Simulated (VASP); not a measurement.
# NbPdSe4 (P-3m1) in VASP: single point with PBE

Aim: the single point of NbPdSe4 with PBE.

All numbers are computed with VASP 6.6.1; they aren't measurements. Logs are shortened: lines on timing, memory, paths and dates and some standing lists are left out, and cuts for length are marked.

## Step 1: The cell of the first run

The structure is trigonal, space group P-3m1 (No. 164). The conventional cell has a = 3.607 Å, b = 3.607 Å, c = 13.235 Å, α = 90.00°, β = 90.00°, γ = 120.00°. Nb (site symmetry -3m) has 6 Se at 2.64 Å and 6 Nb at 3.61 Å within 3.7 Å. Within 3.3 Å of Pd (site symmetry -3m) lie 6 Se at 2.50 Å. Within 3.3 Å of Se (site symmetry 3m) lie 3 Pd at 2.50 Å. Within 3.9 Å of Se (site symmetry 3m) lie 3 Nb at 2.64 Å and 9 Se at 3.61 to 3.85 Å.

## Step 2: Single point, PBE

The input, POSCAR:

```
NbPdSe4
1.0
    3.6073508435      0.0000000000      0.0000000000
   -1.8036754218      3.1240574708      0.0000000000
    0.0000000000      0.0000000000     13.2347616077
Nb Pd Se
1 1 4
Direct
    0.0000000000      0.0000000000      0.5000000000
    0.0000000000      0.0000000000      0.0000000000
    0.3333333333      0.6666666667      0.8951822866
    0.3333333333      0.6666666667      0.3778641094
    0.6666666667      0.3333333333      0.6221358906
    0.6666666667      0.3333333333      0.1048177134
```

The input, INCAR.step1:

```
SYSTEM = NbPdSe4
ALGO     = Normal         ! electronic algorithm
EDIFF    = 1E-6           ! SCF threshold, eV
ENCUT    = 520            ! plane-wave cutoff, eV
GGA      = PE             ! functional
ISIF     = 2              ! what is computed and relaxed
ISMEAR   = 0              ! smearing method
LASPH    = .TRUE.         ! aspherical terms in the spheres
LCHARG   = .TRUE.         ! write CHGCAR
LMAXMIX  = 4              ! l up to which the mixer works
LREAL    = .FALSE.        ! projectors in reciprocal space
LWAVE    = .FALSE.        ! write WAVECAR
NBANDS   = 32             ! bands
NELM     = 60             ! most SCF steps
PREC     = Accurate       ! precision mode
SIGMA    = 0.1            ! smearing width, eV
```

The input, KPOINTS.step1:

```
k-points
0
G
  12 12 4
  0 0 0
```

The input, INCAR.step2:

```
SYSTEM = NbPdSe4
ALGO     = Normal         ! electronic algorithm
EDIFF    = 1E-6           ! SCF threshold, eV
ENCUT    = 520            ! plane-wave cutoff, eV
GGA      = PE             ! functional
ICHARG   = 11             ! starting density
ISIF     = 2              ! what is computed and relaxed
ISMEAR   = -5             ! smearing method
LASPH    = .TRUE.         ! aspherical terms in the spheres
LCHARG   = .FALSE.        ! write CHGCAR
LMAXMIX  = 4              ! l up to which the mixer works
LORBIT   = 11             ! projections on sites
LREAL    = .FALSE.        ! projectors in reciprocal space
LWAVE    = .FALSE.        ! write WAVECAR
NEDOS    = 2001           ! points of the DOS
NELM     = 60             ! most SCF steps
PREC     = Accurate       ! precision mode
SIGMA    = 0.1            ! smearing width, eV
```

The input, KPOINTS.step2:

```
k-points
0
G
  18 18 6
  0 0 0
```

Potentials or basis: VASP PAW PBE potentials, release 64 (Nb_sv, Pd, Se).

The run is started by

```console
$ cat potpaw_PBE.64/Nb_sv/POTCAR potpaw_PBE.64/Pd/POTCAR potpaw_PBE.64/Se/POTCAR > POTCAR
$ cp INCAR.step1 INCAR
$ cp KPOINTS.step1 KPOINTS
$ mpirun -np 1 vasp_std > vasp.out
$ cp INCAR.step2 INCAR
$ cp KPOINTS.step2 KPOINTS
$ mpirun -np 1 vasp_std > vasp.out
```

OUTCAR:

```text
SYSTEM = NbPdSe4
   EDIFF = 1E-6
   ENCUT = 520
   GGA = PE
   ICHARG = 11
   ISIF = 2
   ISMEAR = -5
   LASPH = .TRUE.
   LORBIT = 11
   LREAL = .FALSE.
   NELM = 60
   PREC = Accurate

 ion  position               nearest neighbor table
   1  0.000  0.000  0.500-   4 2.64   5 2.64   4 2.64   5 2.64   5 2.64   4 2.64
   2  0.000  0.000  0.000-   3 2.50   6 2.50   3 2.50   6 2.50   6 2.50   3 2.50
   3  0.333  0.667  0.895-   2 2.50   2 2.50   2 2.50
   4  0.333  0.667  0.378-   1 2.64   1 2.64   1 2.64
   5  0.667  0.333  0.622-   1 2.64   1 2.64   1 2.64
   6  0.667  0.333  0.105-   2 2.50   2 2.50   2 2.50

  LATTYP: Found a hexagonal cell.
 ALAT       =     3.6073508435
 C/A-ratio  =     3.6688312787

  Lattice vectors:

 A1 = (   3.6073508435,   0.0000000000,   0.0000000000)
 A2 = (  -1.8036754218,   3.1240574708,   0.0000000000)
 A3 = (   0.0000000000,   0.0000000000,  13.2347616077)

Analysis of symmetry for initial positions (statically):
=====================================================================
 Subroutine PRICEL returns:
 Original cell was already a primitive cell.

 Routine SETGRP: Setting up the symmetry group for a
 hexagonal supercell.

 Subroutine GETGRP returns: Found 12 space group operations
 (whereof 12 operations were pure point group operations)
 out of a pool of 24 trial point group operations.

The static configuration has the point symmetry D_3d.

Analysis of symmetry for dynamics (positions and initial velocities):
=====================================================================
 Subroutine PRICEL returns:
 Original cell was already a primitive cell.

 Routine SETGRP: Setting up the symmetry group for a
 hexagonal supercell.

 Subroutine GETGRP returns: Found 12 space group operations
 (whereof 12 operations were pure point group operations)
 out of a pool of 24 trial point group operations.

The dynamic configuration has the point symmetry D_3d.

 Subroutine INISYM returns: Found 12 space group operations
 (whereof 12 operations are pure point group operations),
 and found     1 'primitive' translations

----------------------------------------------------------------------------------------

                                     Primitive cell

  volume of cell :     149.1501

  direct lattice vectors                    reciprocal lattice vectors
     3.607350843  0.000000000  0.000000000     0.277211739  0.160048272  0.000000000
    -1.803675422  3.124057471  0.000000000     0.000000000  0.320096544  0.000000000
     0.000000000  0.000000000 13.234761608     0.000000000  0.000000000  0.075558596

  length of vectors
     3.607350843  3.607350843 13.234761608     0.320096544  0.320096544  0.075558596

  position of ions in fractional coordinates (direct lattice)
     0.000000000  0.000000000  0.500000000
     0.000000000  0.000000000  0.000000000
     0.333333333  0.666666667  0.895182287
     0.333333333  0.666666667  0.377864109
     0.666666667  0.333333333  0.622135891
     0.666666667  0.333333333  0.104817713

  ion indices of the primitive-cell ions
   primitive index   ion index
                 1           1
                 2           2
                 3           3
                 4           4
                 5           5
                 6           6

----------------------------------------------------------------------------------------

 KPOINTS: k-points

Automatic generation of k-mesh.
 Grid dimensions read from file:
 generate k-points for:   18   18    6

 Generating k-lattice:

  Cartesian coordinates                     Fractional coordinates (reciprocal lattice)
     0.015400652  0.008891571  0.000000000     0.055555556 -0.000000000  0.000000000
     0.000000000  0.017783141  0.000000000     0.000000000  0.055555556  0.000000000
     0.000000000  0.000000000  0.012593099     0.000000000  0.000000000  0.166666667

  Length of vectors
     0.017783141  0.017783141  0.012593099

  Shift w.r.t. Gamma in fractional coordinates (k-lattice)
     0.000000000  0.000000000  0.000000000

 TETIRR: Found   2825 inequivalent tetrahedra from    11664

 Subroutine IBZKPT returns following result:
 ===========================================

 Found    202 irreducible k-points:

 Following reciprocal coordinates:
            Coordinates               Weight
  0.000000  0.000000  0.000000      1.000000
  0.055556 -0.000000  0.000000      6.000000
  0.111111 -0.000000  0.000000      6.000000
  0.166667  0.000000  0.000000      6.000000
  0.222222 -0.000000  0.000000      6.000000
  0.277778 -0.000000  0.000000      6.000000
[... 16 lines left out ...]
  0.333333  0.111111  0.000000     12.000000
  0.388889  0.111111  0.000000     12.000000
 [... further k-points ...]
   k-points           NKPTS =    202   k-points in BZ     NKDIM =    202   number of bands    NBANDS=     28
   number of dos      NEDOS =   2001   number of ions     NIONS =      6
   total plane-waves  NPLWV =  76832
   dimension x,y,z NGX =    28 NGY =   28 NGZ =   98
   dimension x,y,z NGXF=    56 NGYF=   56 NGZF=  196
   ions per type =               1   1   4
   NGX,Y,Z   is equivalent  to a cutoff of  12.90, 12.90, 12.31 a.u.
   NGXF,Y,Z  is equivalent  to a cutoff of  25.81, 25.81, 24.62 a.u.
 SYSTEM =  NbPdSe4
   PREC   = accura    normal or accurate (medium, high low for compatibility)
   ISTART =      0    job   : 0-new  1-cont  2-samecut
   ICHARG =     11    charge: 1-file 2-atom 10-const
   ISPIN  =      1    spin polarized calculation?
   LNONCOLLINEAR =      F non collinear calculations
   LSORBIT =      F    spin-orbit coupling
   LASPH  =      T    aspherical Exc in radial PAW
   ENCUT  =  520.0 eV  38.22 Ry    6.18 a.u.   6.71  6.71 24.61*2*pi/ulx,y,z
   NELM   =     60;   NELMIN=  2; NELMDL=  0     # of ELM steps
   EDIFF  = 0.1E-05   stopping-criterion for ELM
   LREAL  =      F    real-space projection
   EDIFFG = 0.1E-04   stopping-criterion for IOM
   NSW    =      0    number of steps for IOM
   IBRION =     -1    ionic relax: 0-MD 1-quasi-New 2-CG
   NFREE  =      0    steps in history (QN), initial steepest desc. (CG)
   ISIF   =      2    stress and relaxation
   ISYM   =      2    0-nonsym 1-usesym 2-fastsym
   POTIM  = 0.5000    time-step for ionic-motion
   TEBEG  =    0.0;   TEEND  =   0.0 temperature during run
   PSTRESS=    0.0 pullay stress
   NELECT =      47.0000    total number of electrons
   NUPDOWN=      -1.0000    fix difference up-down
   EMIN   =  10.00;   EMAX   =-10.00  energy-range for DOS
   EFERMI =   0.00;   METHOD = LEGACY
   ISMEAR =    -5;   SIGMA  =   0.10  broadening in eV -4-tet -1-fermi 0-gaus
   EFERMI_NEDOS =   21; number of points for ismear=-14 and -15
   IALGO  =     38    algorithm
   IMIX   =      4    mixing-type and parameters
     AMIX     =   0.40;   BMIX     =  1.00
     AMIX_MAG =   1.60;   BMIX_MAG =  1.00
  volume/ion in A,a.u.               =      24.86       167.75
  Fermi-wavevector in a.u.,A,eV,Ry     =   1.114037  2.105225 16.885897  1.241078
  Thomas-Fermi vector in A             =   2.250628
   LORBIT       =     11    0 simple, 1 ext, 2 COOP (PROOUT), +10 PAW based schemes
   GGA     = PE    functional components
   LHFCALC =     F    Hartree Fock is set to
   AEXX    =    0.0000 exact exchange contribution
   IVDW    =     0    specifies the selected vdW correction
   LEPSILON=     F    determine dielectric tensor
   LRPA    =     F    only Hartree local field effects (RPA)
 non-spin polarized calculation
 Fermi weights with tetrahedron method with Bloechl corrections
  energy-cutoff  :      520.00
  volume of cell :      149.15
 maximum number of plane-waves:      4069
 NGX is ok and might be reduce to    28

 number of electron      47.0000001 magnetization

 Free energy of the ion-electron system (eV)
  ---------------------------------------------------
  ext. energy  EPLUGINS =         0.00000000
  ---------------------------------------------------
  free energy    TOTEN  =       -32.59028676 eV

  energy without entropy =      -32.59028676  energy(sigma->0) =      -32.59028676

 E-fermi :   4.3029     XC(G=0):  -9.4190

 val. band max:        4.2993730349   @ k =   0.2222   0.1111   0.0000
 cond. band min:       4.1911750662   @ k =   0.0000   0.0000   0.0000
 fundamental gap:     -0.1081979687
 Fermi energy:         4.3028755540

 k-point     1 :       0.0000    0.0000    0.0000
  band No.  band energies     occupation
      1     -51.5473      2.00000
      2     -27.5517      2.00000
      3     -27.5517      2.00000
      4     -27.5217      2.00000
      5     -10.0865      2.00000
      6      -9.5640      2.00000
[... 20 lines left out ...]
     27       6.1317      0.00000
     28       6.1317      0.00000

 k-point     2 :       0.0556   -0.0000    0.0000
  band No.  band energies     occupation
      1     -51.5469      2.00000
      2     -27.5568      2.00000
      3     -27.5529      2.00000
      4     -27.5206      2.00000
      5     -10.0548      2.00000
      6      -9.5322      2.00000
[... 20 lines left out ...]
     27       5.9119      0.00000
     28       6.0877      0.00000

 k-point     3 :       0.1111   -0.0000    0.0000
  band No.  band energies     occupation
      1     -51.5458      2.00000
      2     -27.5714      2.00000
      3     -27.5562      2.00000
      4     -27.5174      2.00000
      5      -9.9615      2.00000
      6      -9.4391      2.00000
[... 616 lines left out ...]
      3     -27.5963      2.00000
      4     -27.4879      2.00000
      5      -8.8902      2.00000
      6      -8.5819      2.00000
[... 20 lines left out ...]
     27       5.5663      0.00000
     28       6.0339      0.00000

 k-point    24 :       0.3889    0.1111    0.0000
  band No.  band energies     occupation
      1     -51.5350      2.00000
      2     -27.7067      2.00000
      3     -27.6005      2.00000
      4     -27.4848      2.00000
      5      -8.7359      2.00000
      6      -8.5674      2.00000
[... 20 lines left out ...]
     27       5.5972      0.00000
     28       6.0538      0.00000

 [... further k-points ...]
[... 5 lines left out ...]
  --------------------------------------------------------------------------------------
  -------------------------------------------------------------------------------------
  Total       -0.0484091     -0.0484091     -0.0319357      0.0000000      0.0000000     -0.0000000
  in kB       -0.5200123     -0.5200123     -0.3430551      0.0000000      0.0000000     -0.0000000
  external PRESSURE =      -0.4610266 kB  Pullay stress =       0.0000000 kB

 VOLUME and BASIS-vectors are now :
 -----------------------------------------------------------------------------
  energy-cutoff  :      520.00
  volume of cell :      149.15
      direct lattice vectors                 reciprocal lattice vectors
     3.607350843  0.000000000  0.000000000     0.277211739  0.160048272  0.000000000
    -1.803675422  3.124057471  0.000000000     0.000000000  0.320096544  0.000000000
     0.000000000  0.000000000 13.234761608     0.000000000  0.000000000  0.075558596

 POSITION                                       TOTAL-FORCE (eV/Angst)
 -----------------------------------------------------------------------------------
      0.00000      0.00000      6.61738        -0.000000      0.000000      0.000000
      0.00000      0.00000      0.00000        -0.000000      0.000000      0.000000
     -0.00000      2.08270     11.84752        -0.000000      0.000000     -0.005287
     -0.00000      2.08270      5.00094        -0.000000      0.000000     -0.026965
      1.80368      1.04135      8.23382         0.000000      0.000000      0.026965
      1.80368      1.04135      1.38724         0.000000     -0.000000      0.005287
 -----------------------------------------------------------------------------------
    total drift:                                0.000000      0.000000      0.000000

  FREE ENERGIE OF THE ION-ELECTRON SYSTEM (eV)
  ---------------------------------------------------
  free  energy   TOTEN  =       -32.5902867604 eV

  energy  without entropy=      -32.5902867604  energy(sigma->0) =      -32.59028676

 total charge

# of ion       s       p       d       tot
------------------------------------------
    1        2.157   6.016   2.297  10.470
    2        0.508   0.678   8.391   9.577
    3        1.485   2.239   0.045   3.769
    4        1.472   2.334   0.043   3.849
    5        1.472   2.334   0.043   3.849
    6        1.485   2.239   0.045   3.769
--------------------------------------------------
tot          8.578  15.841  10.866  35.284
```

Run time: 7.6 min. Hardware: 1 thread of Intel Xeon 6975P-C (Granite Rapids), shared host; peak memory 0.89 GiB.

Results:

| Property | Result |
| --- | --- |
| Valence electrons inside the program's atomic spheres | Nb 10.47; Pd 9.58; Se 3.77, 3.85 (each value once) |

Caveat: this functional lacks dispersion, which binds layers or chains, so the pressure and a relaxed spacing across them are unreliable; an odd number of electrons without spin polarisation forces a metal; a magnetic or distorted state may lie lower.
